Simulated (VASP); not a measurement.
# SiO2 in VASP: a series of runs

SiO2 is run at these levels: PBEsol; tasks: single point.

Everything below comes from runs of VASP 6.6.1. Logs are shortened: lines on timing, memory, paths and dates and some standing lists are left out, and cuts for length are marked.

## (1) The cell of the first run

The structure is tetragonal, space group P4_2/mnm (No. 136). The conventional cell has a = 4.289 Å, b = 4.289 Å, c = 2.729 Å, α = 90.00°, β = 90.00°, γ = 90.00°. Si (site symmetry mmm) has 6 O at 1.80 to 1.86 Å within 2.4 Å. Within 2.4 Å of O (site symmetry m2m) lie 3 Si at 1.80 to 1.86 Å and 1 O at 2.34 Å.

## (2) Single point, PBEsol (8.37 Å³/atom)

INCAR reads:

```
SYSTEM = SiO2
PREC = Accurate
ENCUT = 520
EDIFF = 1E-6
ISMEAR = -1
SIGMA = 0.05
LREAL = .FALSE.
LASPH = .TRUE.
NELM = 100
ALGO = Normal
ISIF = 2
LWAVE = .FALSE.
LCHARG = .FALSE.
GGA = PS
NBANDS = 25
```

KPOINTS reads:

```
regular mesh
0
G
  6 6 10
  0 0 0
```

POSCAR reads:

```
SiO2
1.0
    4.2888749803      0.0000000000      0.0000000000
    0.0000000000      4.2888749803      0.0000000000
    0.0000000000      0.0000000000      2.7289397884
Si O
2 4
Direct
    0.0000000000      0.0000000000      0.0000000000
    0.5000000000      0.5000000000      0.5000000000
    0.8068390000      0.1931610000      0.5000000000
    0.3068390000      0.3068390000      0.0000000000
    0.1931610000      0.8068390000      0.5000000000
    0.6931610000      0.6931610000      0.0000000000
```

Potentials or basis: VASP PAW PBE potentials, release 64 (Si, O).

Launch:

```bash
$ cat potpaw_PBE.64/Si/POTCAR potpaw_PBE.64/O/POTCAR > POTCAR
$ mpirun -np 1 vasp_std > vasp.out
```

OUTCAR:

```text
SYSTEM = SiO2
   PREC = Accurate
   ENCUT = 520
   EDIFF = 1E-6
   ISMEAR = -1
   LREAL = .FALSE.
   LASPH = .TRUE.
   NELM = 100
   ISIF = 2
   GGA = PS

 ion  position               nearest neighbor table
   1  0.000  0.000  0.000-   3 1.80   5 1.80   3 1.80   5 1.80   4 1.86   6 1.86
   2  0.500  0.500  0.500-   4 1.80   6 1.80   4 1.80   6 1.80   5 1.86   3 1.86
   3  0.807  0.193  0.500-   1 1.80   1 1.80   2 1.86
   4  0.307  0.307  0.000-   2 1.80   2 1.80   1 1.86
   5  0.193  0.807  0.500-   1 1.80   1 1.80   2 1.86
   6  0.693  0.693  0.000-   2 1.80   2 1.80   1 1.86

  LATTYP: Found a simple tetragonal cell.
 ALAT       =     4.2888749803
 C/A-ratio  =     0.6362833612

  Lattice vectors:

 A1 = (   4.2888749803,   0.0000000000,   0.0000000000)
 A2 = (   0.0000000000,   4.2888749803,   0.0000000000)
 A3 = (   0.0000000000,   0.0000000000,   2.7289397884)

Analysis of symmetry for initial positions (statically):
=====================================================================
 Subroutine PRICEL returns:
 Original cell was already a primitive cell.

 Routine SETGRP: Setting up the symmetry group for a
 simple tetragonal supercell.

 Subroutine GETGRP returns: Found 16 space group operations
 (whereof  8 operations were pure point group operations)
 out of a pool of 16 trial point group operations.

The static configuration has the point symmetry D_2h.
 The point group associated with its full space group is D_4h.

Analysis of symmetry for dynamics (positions and initial velocities):
=====================================================================
 Subroutine PRICEL returns:
 Original cell was already a primitive cell.

 Routine SETGRP: Setting up the symmetry group for a
 simple tetragonal supercell.

 Subroutine GETGRP returns: Found 16 space group operations
 (whereof  8 operations were pure point group operations)
 out of a pool of 16 trial point group operations.

The dynamic configuration has the point symmetry D_2h.
 The point group associated with its full space group is D_4h.

 Subroutine INISYM returns: Found 16 space group operations
 (whereof  8 operations are pure point group operations),
 and found     1 'primitive' translations

----------------------------------------------------------------------------------------

                                     Primitive cell

  volume of cell :      50.1973

  direct lattice vectors                    reciprocal lattice vectors
     4.288874980  0.000000000  0.000000000     0.233161378  0.000000000  0.000000000
     0.000000000  4.288874980  0.000000000     0.000000000  0.233161378  0.000000000
     0.000000000  0.000000000  2.728939788     0.000000000  0.000000000  0.366442676

  length of vectors
     4.288874980  4.288874980  2.728939788     0.233161378  0.233161378  0.366442676

  position of ions in fractional coordinates (direct lattice)
     0.000000000  0.000000000  0.000000000
     0.500000000  0.500000000  0.500000000
     0.806839000  0.193161000  0.500000000
     0.306839000  0.306839000  0.000000000
     0.193161000  0.806839000  0.500000000
     0.693161000  0.693161000  0.000000000

  ion indices of the primitive-cell ions
   primitive index   ion index
                 1           1
                 2           2
                 3           3
                 4           4
                 5           5
                 6           6

----------------------------------------------------------------------------------------

 KPOINTS: regular mesh

Automatic generation of k-mesh.
 Grid dimensions read from file:
 generate k-points for:    6    6   10

 Generating k-lattice:

  Cartesian coordinates                     Fractional coordinates (reciprocal lattice)
     0.038860230  0.000000000  0.000000000     0.166666667  0.000000000  0.000000000
     0.000000000  0.038860230  0.000000000     0.000000000  0.166666667  0.000000000
     0.000000000  0.000000000  0.036644268     0.000000000  0.000000000  0.100000000

  Length of vectors
     0.038860230  0.038860230  0.036644268

  Shift w.r.t. Gamma in fractional coordinates (k-lattice)
     0.000000000  0.000000000  0.000000000

 Subroutine IBZKPT returns following result:
 ===========================================

 Found     60 irreducible k-points:

 Following reciprocal coordinates:
            Coordinates               Weight
  0.000000  0.000000  0.000000      1.000000
  0.166667  0.000000  0.000000      4.000000
  0.333333  0.000000  0.000000      4.000000
  0.500000  0.000000  0.000000      2.000000
  0.166667  0.166667  0.000000      4.000000
  0.333333  0.166667  0.000000      8.000000
[... 16 lines left out ...]
  0.333333  0.000000  0.200000      8.000000
  0.500000  0.000000  0.200000      4.000000
 [... further k-points ...]
   k-points           NKPTS =     60   k-points in BZ     NKDIM =     60   number of bands    NBANDS=     25
   number of dos      NEDOS =    301   number of ions     NIONS =      6
   total plane-waves  NPLWV =  20480
   dimension x,y,z NGX =    32 NGY =   32 NGZ =   20
   dimension x,y,z NGXF=    64 NGYF=   64 NGZF=   40
   ions per type =               2   4
   NGX,Y,Z   is equivalent  to a cutoff of  12.40, 12.40, 12.18 a.u.
   NGXF,Y,Z  is equivalent  to a cutoff of  24.81, 24.81, 24.37 a.u.
 SYSTEM =  SiO2
   PREC   = accura    normal or accurate (medium, high low for compatibility)
   ISTART =      0    job   : 0-new  1-cont  2-samecut
   ICHARG =      2    charge: 1-file 2-atom 10-const
   ISPIN  =      1    spin polarized calculation?
   LNONCOLLINEAR =      F non collinear calculations
   LSORBIT =      F    spin-orbit coupling
   LASPH  =      T    aspherical Exc in radial PAW
   ENCUT  =  520.0 eV  38.22 Ry    6.18 a.u.   7.97  7.97  5.07*2*pi/ulx,y,z
   NELM   =    100;   NELMIN=  2; NELMDL= -5     # of ELM steps
   EDIFF  = 0.1E-05   stopping-criterion for ELM
   LREAL  =      F    real-space projection
   EDIFFG = 0.1E-04   stopping-criterion for IOM
   NSW    =      0    number of steps for IOM
   IBRION =     -1    ionic relax: 0-MD 1-quasi-New 2-CG
   NFREE  =      0    steps in history (QN), initial steepest desc. (CG)
   ISIF   =      2    stress and relaxation
   ISYM   =      2    0-nonsym 1-usesym 2-fastsym
   POTIM  = 0.5000    time-step for ionic-motion
   TEBEG  =    0.0;   TEEND  =   0.0 temperature during run
   PSTRESS=    0.0 pullay stress
   NELECT =      32.0000    total number of electrons
   NUPDOWN=      -1.0000    fix difference up-down
   EMIN   =  10.00;   EMAX   =-10.00  energy-range for DOS
   EFERMI =   0.00;   METHOD = LEGACY
   ISMEAR =    -1;   SIGMA  =   0.05  broadening in eV -4-tet -1-fermi 0-gaus
   EFERMI_NEDOS =   21; number of points for ismear=-14 and -15
   IALGO  =     38    algorithm
   IMIX   =      4    mixing-type and parameters
     AMIX     =   0.40;   BMIX     =  1.00
     AMIX_MAG =   1.60;   BMIX_MAG =  1.00
  volume/ion in A,a.u.               =       8.37        56.46
  Fermi-wavevector in a.u.,A,eV,Ry     =   1.408958  2.662544 27.009761  1.985161
  Thomas-Fermi vector in A             =   2.531062
   LORBIT       =      0    0 simple, 1 ext, 2 COOP (PROOUT), +10 PAW based schemes
   GGA     = PS    functional components
   LHFCALC =     F    Hartree Fock is set to
   AEXX    =    0.0000 exact exchange contribution
   IVDW    =     0    specifies the selected vdW correction
   LEPSILON=     F    determine dielectric tensor
   LRPA    =     F    only Hartree local field effects (RPA)
 non-spin polarized calculation
  energy-cutoff  :      520.00
  volume of cell :       50.20
 maximum number of plane-waves:      1384
 NGX is ok and might be reduce to    32
   NGX = 15   NGY = 15   NGZ = 11

 number of electron      32.0000015 magnetization

 Free energy of the ion-electron system (eV)
  ---------------------------------------------------
  ext. energy  EPLUGINS =         0.00000000
  ---------------------------------------------------
  free energy    TOTEN  =       -48.83340366 eV

  energy without entropy =      -48.83340366  energy(sigma->0) =      -48.83340366

 E-fermi :   8.1063     XC(G=0): -12.1400

 val. band max:        7.1507311511   @ k =   0.0000   0.0000   0.0000
 cond. band min:      11.4768107673   @ k =   0.0000   0.0000   0.0000
 fundamental gap:      4.3260796162
 Fermi energy:         8.1063045124

 k-point     1 :       0.0000    0.0000    0.0000
  band No.  band energies     occupation
      1     -14.6579      2.00000
      2     -11.3360      2.00000
      3     -11.3360      2.00000
      4     -11.1743      2.00000
      5      -3.2974      2.00000
      6       1.0665      2.00000
[... 17 lines left out ...]
     24      20.2428      0.00000
     25      21.7755      0.00000

 k-point     2 :       0.1667    0.0000    0.0000
  band No.  band energies     occupation
      1     -14.5242      2.00000
      2     -11.9497      2.00000
      3     -11.2709      2.00000
      4     -10.8360      2.00000
      5      -3.0979      2.00000
      6       0.3443      2.00000
[... 17 lines left out ...]
     24      19.7687      0.00000
     25      21.7838      0.00000

 k-point     3 :       0.3333    0.0000    0.0000
  band No.  band energies     occupation
      1     -14.1337      2.00000
      2     -12.7551      2.00000
      3     -11.0974      2.00000
      4     -10.7476      2.00000
      5      -2.5517      2.00000
      6      -0.7469      2.00000
[... 552 lines left out ...]
 k-point    23 :       0.3333    0.0000    0.2000
  band No.  band energies     occupation
      1     -13.6798      2.00000
      2     -12.4152      2.00000
      3     -10.9258      2.00000
      4     -10.6956      2.00000
      5      -2.2391      2.00000
      6      -0.4057      2.00000
[... 17 lines left out ...]
     24      19.5026      0.00000
     25      20.8175      0.00000

 k-point    24 :       0.5000    0.0000    0.2000
  band No.  band energies     occupation
      1     -13.1119      2.00000
      2     -13.1119      2.00000
      3     -10.7766      2.00000
      4     -10.7766      2.00000
      5      -1.3680      2.00000
      6      -1.3680      2.00000
[... 17 lines left out ...]
     24      19.2021      0.00000
     25      20.6005      0.00000

 [... further k-points ...]

------------------------ aborting loop because EDIFF is reached ----------------------------------------

  FORCE on cell =-STRESS in cart. coord.  units (eV):
  Direction    XX          YY          ZZ          XY          YZ          ZX
  --------------------------------------------------------------------------------------
  -------------------------------------------------------------------------------------
  Total       -4.9126834     -4.9126834     -5.7041529     -0.0000000      0.0000000      0.0000000
  in kB     -156.8009280   -156.8009280   -182.0627153     -0.0000000      0.0000000      0.0000000
  external PRESSURE =    -165.2215238 kB  Pullay stress =       0.0000000 kB

 VOLUME and BASIS-vectors are now :
 -----------------------------------------------------------------------------
  energy-cutoff  :      520.00
  volume of cell :       50.20
      direct lattice vectors                 reciprocal lattice vectors
     4.288874980  0.000000000  0.000000000     0.233161378  0.000000000  0.000000000
     0.000000000  4.288874980  0.000000000     0.000000000  0.233161378  0.000000000
     0.000000000  0.000000000  2.728939788     0.000000000  0.000000000  0.366442676

 POSITION                                       TOTAL-FORCE (eV/Angst)
 -----------------------------------------------------------------------------------
      0.00000      0.00000      0.00000         0.000000      0.000000      0.000000
      2.14444      2.14444      1.36447         0.000000      0.000000      0.000000
      3.46043      0.82844      1.36447         0.184519     -0.184519      0.000000
      1.31599      1.31599      0.00000         0.184519      0.184519      0.000000
      0.82844      3.46043      1.36447        -0.184519      0.184519      0.000000
      2.97288      2.97288      0.00000        -0.184519     -0.184519      0.000000
 -----------------------------------------------------------------------------------
    total drift:                                0.000000     -0.000000     -0.000000

  FREE ENERGIE OF THE ION-ELECTRON SYSTEM (eV)
  ---------------------------------------------------
  free  energy   TOTEN  =       -48.8334036633 eV

  energy  without entropy=      -48.8334036633  energy(sigma->0) =      -48.83340366
```

Run time: 64 s. Hardware: 1 thread of Intel Xeon 8259CL, shared host; peak memory 0.18 GiB.

What came out:

- Free energy: -48.8334 eV
- Pressure: -16.5 GPa
- Largest force: 0.261 eV/Å
- Band gap on the k mesh: 4.33 eV

Forces on the atoms (eV/Å):
```
Si   0.000  0.000  0.000
Si   0.000  0.000  0.000
O    0.185 -0.185  0.000
O    0.185  0.185  0.000
O   -0.185  0.185  0.000
O   -0.185 -0.185  0.000
```

Caveat: the cell stands under tension; the PAW data sets were made with another functional, which shifts forces and pressure a little. A k mesh can miss the band edges.

## (3) Single point, PBEsol (8.53 Å³/atom)

This run uses another cell than the first one, of 8.53 Å³/atom.

INCAR reads:

```
PREC = Accurate ; ENCUT = 520
EDIFF = 1E-6 ; ISMEAR = -1
SIGMA = 0.05 ; LREAL = False
LASPH = True ; NELM = 100
ALGO = Normal ; ISIF = 2
LWAVE = False ; LCHARG = True
GGA = PS ; LELF = True
LVHAR = True ; NBANDS = 25
```

KPOINTS reads:

```
Automatic mesh
0
Gamma
  6 6 10
```

POSCAR: that of step 2 with these lines changed.

```diff
@@ -2,5 +2,5 @@
 1.0
-    4.2888749803      0.0000000000      0.0000000000
-    0.0000000000      4.2888749803      0.0000000000
-    0.0000000000      0.0000000000      2.7289397884
+    4.3161933919      0.0000000000      0.0000000000
+    0.0000000000      4.3161933919      0.0000000000
+    0.0000000000      0.0000000000      2.7463220391
 Si O
```

Potentials or basis: VASP PAW PBE potentials, release 64 (Si, O).

Launch:

```bash
$ cat potpaw_PBE.64/Si/POTCAR potpaw_PBE.64/O/POTCAR > POTCAR
$ mpirun -np 1 vasp_std > vasp.out
```

OUTCAR:

```text
PREC = Accurate
   ENCUT = 520
   EDIFF = 1E-6
   ISMEAR = -1
   LREAL = False
   LASPH = True
   NELM = 100
   ISIF = 2
   GGA = PS

 ion  position               nearest neighbor table
   1  0.000  0.000  0.000-   3 1.81   5 1.81   3 1.81   5 1.81   4 1.87   6 1.87
   2  0.500  0.500  0.500-   4 1.81   6 1.81   4 1.81   6 1.81   5 1.87   3 1.87
   3  0.807  0.193  0.500-   1 1.81   1 1.81   2 1.87
   4  0.307  0.307  0.000-   2 1.81   2 1.81   1 1.87
   5  0.193  0.807  0.500-   1 1.81   1 1.81   2 1.87
   6  0.693  0.693  0.000-   2 1.81   2 1.81   1 1.87

  LATTYP: Found a simple tetragonal cell.
[... 878 lines left out ...]
  -------------------------------------------------------------------------------------
  Total       -6.3045851     -6.3045851     -7.4921693      0.0000000      0.0000000      0.0000000
  in kB     -197.4303169   -197.4303169   -234.6199354      0.0000000      0.0000000      0.0000000
  external PRESSURE =    -209.8268564 kB  Pullay stress =       0.0000000 kB

 VOLUME and BASIS-vectors are now :
 -----------------------------------------------------------------------------
  energy-cutoff  :      520.00
  volume of cell :       51.16
      direct lattice vectors                 reciprocal lattice vectors
     4.316193392  0.000000000  0.000000000     0.231685633  0.000000000  0.000000000
     0.000000000  4.316193392  0.000000000     0.000000000  0.231685633  0.000000000
     0.000000000  0.000000000  2.746322039     0.000000000  0.000000000  0.364123357

 POSITION                                       TOTAL-FORCE (eV/Angst)
 -----------------------------------------------------------------------------------
      0.00000      0.00000      0.00000         0.000000      0.000000      0.000000
      2.15810      2.15810      1.37316         0.000000      0.000000      0.000000
      3.48247      0.83372      1.37316         0.266594     -0.266594      0.000000
      1.32438      1.32438      0.00000         0.266594      0.266594      0.000000
      0.83372      3.48247      1.37316        -0.266594      0.266594      0.000000
      2.99182      2.99182      0.00000        -0.266594     -0.266594      0.000000
 -----------------------------------------------------------------------------------
    total drift:                                0.000000     -0.000000     -0.000000

  FREE ENERGIE OF THE ION-ELECTRON SYSTEM (eV)
  ---------------------------------------------------
  free  energy   TOTEN  =       -48.7219853224 eV

  energy  without entropy=      -48.7219853224  energy(sigma->0) =      -48.72198532
```

Wall time 66 s (1 thread of Intel Xeon 8259CL, shared host); peak memory 0.19 GiB.

What came out:

```
Free energy            : -48.7220 eV
Pressure               : -21.0 GPa
Largest force          : 0.377 eV/Å
Band gap on the k mesh : 4.02 eV
```

Forces on the atoms (eV/Å):
```
Si   0.000  0.000  0.000
Si   0.000  0.000  0.000
O    0.267 -0.267  0.000
O    0.267  0.267  0.000
O   -0.267  0.267  0.000
O   -0.267 -0.267  0.000
```

Stress tensor (GPa, compression positive):
```
-19.74   0.00   0.00
  0.00 -19.74   0.00
  0.00   0.00 -23.46
```

Caveat: the cell stands under tension; the PAW data sets were made with another functional, which shifts forces and pressure a little. A k mesh can miss the band edges.

## (4) Single point, PBEsol (atoms moved at random)

INCAR reads:

```
PREC = Accurate
ENCUT = 520
EDIFF = 1E-6
ISMEAR = -1
SIGMA = 0.05
LREAL = False
LASPH = True
NELM = 60
ALGO = Normal
ISIF = 2
LWAVE = False
LCHARG = False
GGA = PS
NBANDS = 25
```

KPOINTS reads:

```
regular mesh
0
Gamma
  6 6 10
```

POSCAR reads:

```
SiO2
1.0
    4.2331690000      0.0000000000      0.0000000000
    0.0000000000      4.2331690000      0.0000000000
    0.0000000000      0.0000000000      2.6934950000
Si O
2 4
Direct
    0.0001840000      0.0022290000     -0.0061040000
    0.5033150000      0.5020160000      0.5105560000
    0.8094830000      0.1958540000      0.4786810000
    0.2940330000      0.3152430000      0.0004530000
    0.1947930000      0.8069900000      0.4993930000
    0.7058880000      0.6901510000      0.0177090000
```

Launch:

```bash
$ cat potpaw_PBE.64/Si/POTCAR potpaw_PBE.64/O/POTCAR > POTCAR
$ mpirun -np 1 vasp_std > vasp.out
```

Wall time 3.3 min (1 thread of Intel Xeon 8259CL, shared host); peak memory 0.27 GiB.

The run converged. Its results:

```
Free energy            : -48.8528 eV
Pressure               : -6.6 GPa
Largest force          : 1.318 eV/Å
Band gap on the k mesh : 4.87 eV
```

Forces in eV/Å, atoms in the order of the input:
```
Si   0.380 -0.166 -0.184
Si  -0.363 -0.056 -0.199
O   -0.602 -0.150  1.162
O    1.178  0.080 -0.051
O    0.265  0.394  0.122
O   -0.857 -0.103 -0.850
```

Stress tensor (GPa, compression positive):
```
-8.44 -0.41 -0.92
-0.41 -5.72  0.11
-0.92  0.11 -5.71
```

Levels at points of the mesh, in eV from the valence-band top:
```tsv
k point	band 14	band 15	band 16	band 17	band 18	band 19
(0.00, 0.00, 0.00)	-0.91	-0.85	0.00	4.87	6.48	8.01
(0.50, 0.00, 0.00)	-2.48	-1.07	-0.90	7.12	7.15	8.56
(0.00, 0.50, 0.00)	-2.57	-1.17	-1.01	7.05	7.34	8.56
(0.50, 0.50, 0.00)	-2.64	-2.26	-2.17	6.81	7.07	9.48
(0.00, 0.00, 0.50)	-2.83	-2.57	-2.53	8.15	8.79	11.64
(0.50, 0.00, 0.50)	-2.24	-1.74	-1.60	7.87	8.65	9.14
(0.00, 0.50, 0.50)	-2.15	-1.74	-1.73	8.08	8.18	9.19
(0.50, 0.50, 0.50)	-1.70	-1.51	-1.48	6.44	6.63	10.35
```

Caveat: the cell differs from its parent crystal (atoms moved at random); the cell stands under tension; the PAW data sets were made with another functional, which shifts forces and pressure a little. A k mesh can miss the band edges.

## (5) Overview

| cell | gap on the mesh (eV) | pressure (GPa) | largest force (eV/Å) |
| --- | --- | --- | --- |
| a = 4.289, b = 4.289, c = 2.729 Å, 6 atoms, atomic positions A | 4.33 | -16.5 | 0.26 |
| a = 4.316, b = 4.316, c = 2.746 Å, 6 atoms, atomic positions A | 4.02 | -21.0 | 0.38 |
| a = 4.233, b = 4.233, c = 2.693 Å, 6 atoms, atomic positions B | 4.87 | -6.6 | 1.32 |

Alike in all rows: task single point; level PBEsol; potentials or basis VASP PAW PBE potentials, release 64 (Si, O); no spin polarisation; k mesh 6 × 6 × 10; cutoff (eV) 520; smearing fermi-dirac 0.05 eV.

Caveats: the cell stands under tension; the PAW data sets were made with another functional, which shifts forces and pressure a little.

Total energies depend on the potentials used, so only differences within one code and one set of settings carry meaning.
